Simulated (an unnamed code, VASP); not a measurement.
One calculation of MoS2, two programs

```
Mo S
1.0
     3.12220    0.00000    0.00000
    -1.56110    2.70390    0.00000
     0.00000    0.00000   12.07944
Mo S
2 4
Cartesian
  1.5611 0.9013 3.0199
  0.0000 1.8026 9.0596
  1.5611 0.9013 7.5054
  0.0000 1.8026 4.5740
  1.5611 0.9013 10.6138
  0.0000 1.8026 1.4657
```

Alike in both runs: functional LDA; k mesh 12 × 12 × 2; occupations gaussian, width 0.02 eV; no spin polarisation.

The unnamed code relaxed the structure, and its values are those at the end. VASP's run is a single point on that final structure, the one shown.

|  | VASP | unnamed code |
| --- | --- | --- |
| version | VASP 6.6.1 | unnamed code |
| potentials or method | VASP PAW LDA potentials, release 64 (Mo_sv, S) | scalar-relativistic, plane waves, PAW |
| plane-wave cutoff (eV) | 520 | 420 |
| valence electrons in the cell | 52 | 52 |

```tsv
	VASP	unnamed code	unnamed code less VASP
gap on the k mesh at the Fermi level (eV)	0.74	0.73	-0.011
least direct gap on the mesh (eV)	1.77	1.76	-0.007
pressure (GPa)	0.1	0.0	-0.13
rms of the force components (eV/Å)	0.008	0.000	-0.0075
```

LDA's correlation is that of Perdew and Zunger in VASP and of Perdew and Wang (1992) in the unnamed code.

Run times:

- unnamed code: 9.7 s of wall time on 4 threads of an Intel Xeon 6975P-C (Granite Rapids), started by `dft run input.yaml --threads 4 --pin off --max-ram 8192MiB --backend cpu --events-out ev --progress --plain --runs-dir out`.

Each run was timed once on a host shared with other jobs, which can slow it. The unnamed code's time covers its whole relaxation, of 7 steps. The unnamed code was a development build. These times show the scale of the cost.
